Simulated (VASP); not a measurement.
The system is CuO.

```xyz
2
Lattice="0.0000 2.1166 2.1166 2.1166 0.0000 2.1166 2.1166 2.1166 0.0000" Properties=species:S:1:pos:R:3 pbc="T T T"
Cu    1.9814    1.9843    0.1219
O     2.2518    2.2488    1.9946
```

* Program: VASP 6.6.1
* Task: relaxation of cell and atoms
* Functional: PBE
* Potentials or basis: VASP PAW PBE potentials, release 64 (Cu, O)
* Cutoff: 800 eV
* k mesh: 11 × 11 × 11
* Occupations: fermi-dirac, width 0.05 eV
* Spin: no spin polarisation
* Hubbard terms: Cu d U = 4.5 eV

At the start: pressure 14.1 GPa; volume 9.48 Å³/atom.

Q: Where does the relaxation end?

A: Over 23 steps the energy falls by 203.7 meV/atom and the volume is 9.39 Å³/atom (-1.0 %); space group R3m (No. 160, to 0.1 Å) before, Fm-3m (No. 225, to 0.1 Å).

Step by step:
```csv
step,energy change (eV),largest force (eV/Å),pressure (GPa),volume (Å³)
1,0.0000,0.9570,14.13,18.96
2,-0.0962,0.6011,-9.25,21.35
3,-0.1084,0.6904,-4.39,20.68
4,-0.1841,0.8609,-6.03,20.42
5,-0.3604,0.2790,-7.02,19.66
6,-0.0076,1.3915,16.17,18.14
7,-0.3732,0.0573,-5.28,19.38
8,-0.3638,0.2702,10.72,17.79
9,-0.3913,0.0797,1.15,18.64
10,-0.4027,0.0494,0.52,18.72
11,-0.4067,0.0245,-0.28,18.81
12,-0.4069,0.0245,-0.12,18.79
13,-0.4069,0.0244,-0.15,18.79
14,-0.4070,0.0062,0.19,18.75
15,-0.4070,0.0050,0.17,18.76
16,-0.4071,0.0142,-0.10,18.78
17,-0.4072,0.0195,-0.24,18.80
18,-0.4072,0.0186,-0.18,18.79
19,-0.4073,0.0128,0.02,18.77
20,-0.4073,0.0033,0.43,18.73
21,-0.4074,0.0087,0.13,18.75
22,-0.4074,0.0025,0.02,18.77
23,-0.4074,0.0025,-0.05,18.78
```

Final structure:
```
Cu O
1.0
     0.00290    2.09133    2.09245
     2.15224    0.00366    2.09172
     2.14997    2.08959    0.00216
Cu O
1 1
Direct
  0.99993 0.99995 0.00008
  0.50007 0.50005 0.49992
```

Caveat: an odd number of electrons without spin polarisation forces a metal; a magnetic or distorted state may lie lower; U without spin polarisation on a metal has little footing.

Run time: the PBE+U cell relaxation behind this (2 atoms in its input) took 14 min on 4 MPI ranks of AMD EPYC 9R45 (Zen 5). Launch command: `mpirun -np 4 vasp_std > vasp.out`. The host was shared, so the time is rough.
